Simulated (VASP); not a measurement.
# BP (F-43m) in VASP: further runs

Runs on BP. Level: r2SCAN. Tasks: relaxation of cell and atoms, single point.

Everything below comes from runs of VASP 6.6.1. Logs are shortened: lines on timing, memory, paths and dates and some standing lists are left out, and cuts for length are marked.

## 1. The cell of the first run

It takes space group F-43m (No. 216, cubic). The conventional cell has a = 4.538 Å, b = 4.538 Å, c = 4.538 Å, α = 90.00°, β = 90.00°, γ = 90.00°. B (site symmetry -43m) has 4 P at 1.97 Å within 2.6 Å. P (site symmetry -43m) has 4 B at 1.97 Å within 2.6 Å.

## 2. Relaxation of cell and atoms, r2SCAN

POSCAR

```
BP
1.0
    0.0000000000      2.2690000000      2.2690000000
    2.2690000000      0.0000000000      2.2690000000
    2.2690000000      2.2690000000      0.0000000000
B P
1 1
Direct
    0.0000000000      0.0000000000      0.0000000000
    0.2500000000      0.2500000000      0.2500000000
```

INCAR.step1

```
SYSTEM = BP
PREC = Accurate
ENCUT = 550
ISMEAR = 0
SIGMA = 0.02
LREAL = .False.
LASPH = .True.
NELM = 120
GGA = PE
ALGO = Normal
EDIFF = 1E-5
LWAVE = .True.
LCHARG = .False.
GGA_COMPAT = .False.
IBRION = 2
ISIF = 3
EDIFFG = -0.005
NELMIN = 4
NSW = 100
```

INCAR.step2

```
SYSTEM = BP
PREC = Accurate
ENCUT = 550
EDIFF = 1E-7
ISMEAR = 0
SIGMA = 0.02
LREAL = .False.
LASPH = .True.
NELM = 120
ALGO = Normal
ISIF = 3
LWAVE = .False.
LCHARG = .False.
METAGGA = R2SCAN
LMIXTAU = .True.
IBRION = 2
NSW = 100
EDIFFG = -0.002
ISTART = 1
GGA_COMPAT = .False.
NELMIN = 4
```

KPOINTS

```
regular mesh
0
Gamma
  8 8 8
  0 0 0
```

Potentials or basis: VASP PAW PBE potentials, release 64 (B, P).

Run with:

```sh
$ cat potpaw_PBE.64/B/POTCAR potpaw_PBE.64/P/POTCAR > POTCAR
$ cp INCAR.step1 INCAR
$ mpirun -np 1 vasp_std > vasp.out
$ cp INCAR.step2 INCAR
$ mpirun -np 1 vasp_std > vasp.out
```

OUTCAR:

```text
SYSTEM = BP
   PREC = Accurate
   ENCUT = 550
   EDIFF = 1E-7
   ISMEAR = 0
   LREAL = .False.
   LASPH = .True.
   NELM = 120
   ISIF = 3
   METAGGA = R2SCAN
   IBRION = 2
   NSW = 100
   EDIFFG = -0.002
   ISTART = 1
   NELMIN = 4

 ion  position               nearest neighbor table
   1  0.000  0.000  0.000-   2 1.97   2 1.97   2 1.97   2 1.97
   2  0.250  0.250  0.250-   1 1.97   1 1.97   1 1.97   1 1.97

  LATTYP: Found a face centered cubic cell.
 ALAT       =     4.5380000000

  Lattice vectors:

 A1 = (   0.0000000000,   2.2690000000,   2.2690000000)
 A2 = (   2.2690000000,   0.0000000000,   2.2690000000)
 A3 = (   2.2690000000,   2.2690000000,   0.0000000000)

Analysis of symmetry for initial positions (statically):
=====================================================================
 Subroutine PRICEL returns:
 Original cell was already a primitive cell.

 Routine SETGRP: Setting up the symmetry group for a
 face centered cubic supercell.

 Subroutine GETGRP returns: Found 24 space group operations
 (whereof 24 operations were pure point group operations)
 out of a pool of 48 trial point group operations.

The static configuration has the point symmetry T_d .

Analysis of symmetry for dynamics (positions and initial velocities):
=====================================================================
 Subroutine PRICEL returns:
 Original cell was already a primitive cell.

 Routine SETGRP: Setting up the symmetry group for a
 face centered cubic supercell.

 Subroutine GETGRP returns: Found 24 space group operations
 (whereof 24 operations were pure point group operations)
 out of a pool of 48 trial point group operations.

The dynamic configuration has the point symmetry T_d .

 Subroutine INISYM returns: Found 24 space group operations
 (whereof 24 operations are pure point group operations),
 and found     1 'primitive' translations

----------------------------------------------------------------------------------------

                                     Primitive cell

  volume of cell :      23.3633

  direct lattice vectors                    reciprocal lattice vectors
     0.000000000  2.269000000  2.269000000    -0.220361393  0.220361393  0.220361393
     2.269000000  0.000000000  2.269000000     0.220361393 -0.220361393  0.220361393
     2.269000000  2.269000000  0.000000000     0.220361393  0.220361393 -0.220361393

  length of vectors
     3.208850573  3.208850573  3.208850573     0.381677128  0.381677128  0.381677128

  position of ions in fractional coordinates (direct lattice)
     0.000000000  0.000000000  0.000000000
     0.250000000  0.250000000  0.250000000

  ion indices of the primitive-cell ions
   primitive index   ion index
                 1           1
                 2           2

----------------------------------------------------------------------------------------

 KPOINTS: regular mesh

Automatic generation of k-mesh.
 Grid dimensions read from file:
 generate k-points for:    8    8    8

 Generating k-lattice:

  Cartesian coordinates                     Fractional coordinates (reciprocal lattice)
    -0.027545174  0.027545174  0.027545174     0.125000000  0.000000000  0.000000000
     0.027545174 -0.027545174  0.027545174     0.000000000  0.125000000  0.000000000
     0.027545174  0.027545174 -0.027545174     0.000000000  0.000000000  0.125000000

  Length of vectors
     0.047709641  0.047709641  0.047709641

  Shift w.r.t. Gamma in fractional coordinates (k-lattice)
     0.000000000  0.000000000  0.000000000

 Subroutine IBZKPT returns following result:
 ===========================================

 Found     29 irreducible k-points:

 Following reciprocal coordinates:
            Coordinates               Weight
  0.000000  0.000000  0.000000      1.000000
  0.125000  0.000000  0.000000      8.000000
  0.250000  0.000000  0.000000      8.000000
  0.375000  0.000000  0.000000      8.000000
  0.500000  0.000000  0.000000      4.000000
  0.125000  0.125000  0.000000      6.000000
[... 16 lines left out ...]
  0.500000  0.250000  0.125000     48.000000
 -0.375000  0.250000  0.125000     24.000000
 [... further k-points ...]
   k-points           NKPTS =     29   k-points in BZ     NKDIM =     29   number of bands    NBANDS=      8
   number of dos      NEDOS =    301   number of ions     NIONS =      2
   total plane-waves  NPLWV =  21952
   dimension x,y,z NGX =    28 NGY =   28 NGZ =   28
   dimension x,y,z NGXF=    56 NGYF=   56 NGZF=   56
   ions per type =               1   1
   NGX,Y,Z   is equivalent  to a cutoff of  14.51, 14.51, 14.51 a.u.
   NGXF,Y,Z  is equivalent  to a cutoff of  29.01, 29.01, 29.01 a.u.
 SYSTEM =  BP
   PREC   = accura    normal or accurate (medium, high low for compatibility)
   ISTART =      1    job   : 0-new  1-cont  2-samecut
   ICHARG =      0    charge: 1-file 2-atom 10-const
   ISPIN  =      1    spin polarized calculation?
   LNONCOLLINEAR =      F non collinear calculations
   LSORBIT =      F    spin-orbit coupling
   LASPH  =      T    aspherical Exc in radial PAW
   ENCUT  =  550.0 eV  40.42 Ry    6.36 a.u.   6.14  6.14  6.14*2*pi/ulx,y,z
   NELM   =    120;   NELMIN=  4; NELMDL=  0     # of ELM steps
   EDIFF  = 0.1E-06   stopping-criterion for ELM
   LREAL  =      F    real-space projection
   EDIFFG = -.2E-02   stopping-criterion for IOM
   NSW    =    100    number of steps for IOM
   IBRION =      2    ionic relax: 0-MD 1-quasi-New 2-CG
   NFREE  =      1    steps in history (QN), initial steepest desc. (CG)
   ISIF   =      3    stress and relaxation
   ISYM   =      2    0-nonsym 1-usesym 2-fastsym
   POTIM  = 0.5000    time-step for ionic-motion
   TEBEG  =    0.0;   TEEND  =   0.0 temperature during run
   PSTRESS=    0.0 pullay stress
   NELECT =       8.0000    total number of electrons
   NUPDOWN=      -1.0000    fix difference up-down
   EMIN   =  10.00;   EMAX   =-10.00  energy-range for DOS
   EFERMI =   0.00;   METHOD = LEGACY
   ISMEAR =     0;   SIGMA  =   0.02  broadening in eV -4-tet -1-fermi 0-gaus
   EFERMI_NEDOS =   21; number of points for ismear=-14 and -15
   IALGO  =     38    algorithm
   IMIX   =      4    mixing-type and parameters
     AMIX     =   0.40;   BMIX     =  1.00
     AMIX_MAG =   1.60;   BMIX_MAG =  1.00
  volume/ion in A,a.u.               =      11.68        78.83
  Fermi-wavevector in a.u.,A,eV,Ry     =   1.145320  2.164342 17.847562  1.311759
  Thomas-Fermi vector in A             =   2.282009
   LORBIT       =      0    0 simple, 1 ext, 2 COOP (PROOUT), +10 PAW based schemes
   METAGGA = R2SCAN    functional components
   LHFCALC =     F    Hartree Fock is set to
   AEXX    =    0.0000 exact exchange contribution
   IVDW    =     0    specifies the selected vdW correction
   LEPSILON=     F    determine dielectric tensor
   LRPA    =     F    only Hartree local field effects (RPA)
 conjugate gradient relaxation of ions
 non-spin polarized calculation
 Gauss-broadening in eV      SIGMA  =   0.02
  energy-cutoff  :      550.00
  volume of cell :       23.36
 maximum number of plane-waves:       701
 NGX is ok and might be reduce to    28

--------------------------------------- Ionic step        1  -------------------------------------------

 number of electron       8.0000000 magnetization

 Free energy of the ion-electron system (eV)
  ---------------------------------------------------
  ext. energy  EPLUGINS =         0.00000000
  ---------------------------------------------------
  free energy    TOTEN  =       -17.31046087 eV

  energy without entropy =      -17.31046087  energy(sigma->0) =      -17.31046087

------------------------ aborting loop because EDIFF is reached ----------------------------------------

  FORCE on cell =-STRESS in cart. coord.  units (eV):
  Direction    XX          YY          ZZ          XY          YZ          ZX
  --------------------------------------------------------------------------------------
  -------------------------------------------------------------------------------------
  Total       -0.0960527     -0.0960527     -0.0960527     -0.0000000      0.0000000     -0.0000000
  in kB       -6.5869829     -6.5869829     -6.5869829     -0.0000000      0.0000000     -0.0000000
  external PRESSURE =      -6.5869829 kB  Pullay stress =       0.0000000 kB
[... 57 lines left out ...]
  energy  without entropy=      -17.3105371944  energy(sigma->0) =      -17.31053719

--------------------------------------- Ionic step        3  -------------------------------------------

 number of electron       8.0000000 magnetization

 Free energy of the ion-electron system (eV)
  ---------------------------------------------------
  ext. energy  EPLUGINS =         0.00000000
  ---------------------------------------------------
  free energy    TOTEN  =       -17.31065109 eV

  energy without entropy =      -17.31065109  energy(sigma->0) =      -17.31065109

 E-fermi :   7.5778     XC(G=0): -11.5183

 val. band max:        7.4362949820   @ k =   0.0000   0.0000   0.0000
 cond. band min:       8.9088199710   @ k =   0.3750   0.3750   0.0000
 fundamental gap:      1.4725249890
 Fermi energy:         7.5777927603

 k-point     1 :       0.0000    0.0000    0.0000
  band No.  band energies     occupation
      1      -8.8592      2.00000
      2       7.4363      2.00000
      3       7.4363      2.00000
      4       7.4363      2.00000
      5      11.0828      0.00000
      6      11.0828      0.00000
      7      11.0828      0.00000
      8      15.5105      0.00000
[... 243 lines left out ...]
 k-point    24 :      -0.3750    0.2500    0.1250
  band No.  band energies     occupation
      1      -4.6471      2.00000
      2      -1.4972      2.00000
      3       2.6603      2.00000
      4       4.1446      2.00000
      5      11.9968      0.00000
      6      13.0093      0.00000
      7      16.3603      0.00000
      8      17.9718      0.00000

 [... further k-points ...]
[... 5 lines left out ...]
  --------------------------------------------------------------------------------------
  -------------------------------------------------------------------------------------
  Total        0.0010244      0.0010244      0.0010244     -0.0000000     -0.0000000      0.0000000
  in kB        0.0705260      0.0705260      0.0705260     -0.0000000     -0.0000000      0.0000000
  external PRESSURE =       0.0705260 kB  Pullay stress =       0.0000000 kB
[... 17 lines left out ...]
  FREE ENERGIE OF THE ION-ELECTRON SYSTEM (eV)
  ---------------------------------------------------
  free  energy   TOTEN  =       -17.3106510871 eV

  energy  without entropy=      -17.3106510871  energy(sigma->0) =      -17.31065109

 reached required accuracy - stopping structural energy minimisation
```

Run time: 1.8 min. Hardware: 1 thread of Intel Xeon 8481C, shared host; peak memory 0.15 GiB.

What came out:

```yaml
Free_energy: -17.3107 eV
Relaxed_volume: 11.64 Å³/atom
Relaxed_cell: a = 3.205 Å, b = 3.205 Å, c = 3.205 Å, α = 60.00°, β = 60.00°, γ = 60.00°
Space_group_after_relaxing_to_0.1_Å: F-43m (No. 216)
Energy_gained_by_relaxing: 0.1 meV/atom
Ionic_steps: 3
Pressure_after_relaxing: 0.0 GPa
Band_gap_on_the_k_mesh: 1.47 eV (least direct gap 3.65 eV)
```

The path:
```tsv
step	energy change (eV)	largest force (eV/Å)	pressure (GPa)	volume (Å³)
1	0.0000	0.0000	-0.66	23.36
2	-0.0001	0.0000	0.53	23.20
3	-0.0002	0.0000	0.01	23.27
```

Final structure:
```
CELL_PARAMETERS angstrom
0.00000 2.26602 2.26602
2.26602 0.00000 2.26602
2.26602 2.26602 0.00000
ATOMIC_POSITIONS crystal
B 0.00000 0.00000 0.00000
P 0.25000 0.25000 0.25000
```

Caveat: the PAW data sets were made with another functional, which shifts forces and pressure a little.

## 3. Single point, r2SCAN

POSCAR

```
BP
1.0
    0.0000000000      2.2682479120      2.2682479120
    2.2682479120      0.0000000000      2.2682479120
    2.2682479120      2.2682479120      0.0000000000
B P
1 1
Direct
    0.0000000000      0.0000000000      0.0000000000
    0.2500000000      0.2500000000      0.2500000000
```

INCAR.step1

```
SYSTEM = BP
PREC     = Accurate       ! precision mode
ENCUT    = 550            ! plane-wave cutoff, eV
ISMEAR   = 0              ! smearing method
SIGMA    = 0.02           ! smearing width, eV
LREAL    = .False.        ! projectors in reciprocal space
LASPH    = .True.         ! aspherical terms in the spheres
NELM     = 120            ! most SCF steps
NBANDS   = 11             ! bands
GGA      = PE             ! functional
ALGO     = Normal         ! electronic algorithm
EDIFF    = 1E-5           ! SCF threshold, eV
LWAVE    = .True.         ! write WAVECAR
LCHARG   = .False.        ! write CHGCAR
GGA_COMPAT= .False.
```

INCAR.step2

```
SYSTEM = BP
PREC     = Accurate       ! precision mode
ENCUT    = 550            ! plane-wave cutoff, eV
EDIFF    = 1E-6           ! SCF threshold, eV
ISMEAR   = 0              ! smearing method
SIGMA    = 0.02           ! smearing width, eV
LREAL    = .False.        ! projectors in reciprocal space
LASPH    = .True.         ! aspherical terms in the spheres
NELM     = 120            ! most SCF steps
ALGO     = Normal         ! electronic algorithm
ISIF     = 2              ! what is computed and relaxed
LWAVE    = .False.        ! write WAVECAR
LCHARG   = .False.        ! write CHGCAR
METAGGA  = R2SCAN         ! meta-GGA
LMIXTAU  = .True.       
NBANDS   = 11             ! bands
ISTART   = 1            
GGA_COMPAT= .False.
```

KPOINTS

```
Automatic mesh
0
Gamma
  8 8 8
  0 0 0
```

Potentials or basis: VASP PAW PBE potentials, release 64 (B, P).

Run with:

```sh
$ cat potpaw_PBE.64/B/POTCAR potpaw_PBE.64/P/POTCAR > POTCAR
$ cp INCAR.step1 INCAR
$ mpirun -np 1 vasp_std > vasp.out
$ cp INCAR.step2 INCAR
$ mpirun -np 1 vasp_std > vasp.out
```

Run time: 46 s. Hardware: 1 thread of Intel Xeon (Emerald Rapids), shared host; peak memory 0.16 GiB.

The run converged. Its results:

```yaml
Free_energy: -17.3105 eV
Pressure: -0.5 GPa
Band_gap_on_the_k_mesh: 1.48 eV (least direct gap 3.64 eV)
```

Levels at points of the mesh, in eV from the valence-band top:
| k point | band 1 | band 2 | band 3 | band 4 | band 5 | band 6 | band 7 | band 8 |
| --- | --- | --- | --- | --- | --- | --- | --- | --- |
| (0.00, 0.00, 0.00) | -16.27 | 0.00 | 0.00 | 0.00 | 3.64 | 3.64 | 3.64 | 8.03 |
| (0.50, 0.00, 0.00) | -12.77 | -9.51 | -1.87 | -1.87 | 4.14 | 5.03 | 5.03 | 10.92 |
| (0.50, 0.50, 0.00) | -11.10 | -9.13 | -4.35 | -4.35 | 1.54 | 1.91 | 13.07 | 13.07 |

Caveat: the PAW data sets were made with another functional, which shifts forces and pressure a little.

## 4. Single point, r2SCAN

POSCAR is that of step 3.

Edit INCAR.step1 of step 3 so:

```diff
@@ -4,3 +4,3 @@
 ISMEAR   = 0              ! smearing method
-SIGMA    = 0.02           ! smearing width, eV
+SIGMA    = 0.01           ! smearing width, eV
 LREAL    = .False.        ! projectors in reciprocal space
```

Edit INCAR.step2 of step 3 so:

```diff
@@ -5,3 +5,3 @@
 ISMEAR   = 0              ! smearing method
-SIGMA    = 0.02           ! smearing width, eV
+SIGMA    = 0.01           ! smearing width, eV
 LREAL    = .False.        ! projectors in reciprocal space
```

KPOINTS

```
regular mesh
0
Gamma
  8 8 8
  0 0 0
```

Run with:

```sh
$ cat potpaw_PBE.64/B/POTCAR potpaw_PBE.64/P/POTCAR > POTCAR
$ cp INCAR.step1 INCAR
$ mpirun -np 1 vasp_std > vasp.out
$ cp INCAR.step2 INCAR
$ mpirun -np 1 vasp_std > vasp.out
```

Wall time 90 s (1 thread of Intel Xeon 8481C, shared host); peak memory 0.15 GiB.

Results (log left out):

- Free energy: -17.3105 eV
- Pressure: -0.5 GPa
- Band gap on the k mesh: 1.48 eV (least direct gap 3.64 eV)

Levels at points of the mesh, in eV from the valence-band top:
| k point | band 1 | band 2 | band 3 | band 4 | band 5 | band 6 | band 7 | band 8 | band 9 |
| --- | --- | --- | --- | --- | --- | --- | --- | --- | --- |
| (0.00, 0.00, 0.00) | -16.27 | 0.00 | 0.00 | 0.00 | 3.64 | 3.64 | 3.64 | 8.03 | 12.41 |
| (0.50, 0.00, 0.00) | -12.77 | -9.51 | -1.87 | -1.87 | 4.14 | 5.03 | 5.03 | 10.92 | 15.49 |
| (0.50, 0.50, 0.00) | -11.10 | -9.13 | -4.35 | -4.35 | 1.54 | 1.91 | 13.07 | 13.07 | 16.41 |

Caveat: the PAW data sets were made with another functional, which shifts forces and pressure a little. A k mesh can miss the band edges.

## 5. Summary

```tsv
task	cell	smearing	gap on the mesh (eV)	pressure (GPa)
relaxation of cell and atoms	relaxed from a = 3.209 Å, angles 60.0°, 2 atoms	gaussian 0.02 eV	1.47	0.0
single point	a = 3.208 Å, angles 60.0°, 2 atoms	gaussian 0.02 eV	1.48	-0.5
single point	a = 3.208 Å, angles 60.0°, 2 atoms	gaussian 0.01 eV	1.48	-0.5
```

Alike in all rows: level r2SCAN; potentials or basis VASP PAW PBE potentials, release 64 (B, P); no spin polarisation; k mesh 8 × 8 × 8; cutoff (eV) 550.

Caveats: the PAW data sets were made with another functional, which shifts forces and pressure a little.

Absolute energies hang on the potentials; compare differences alone.
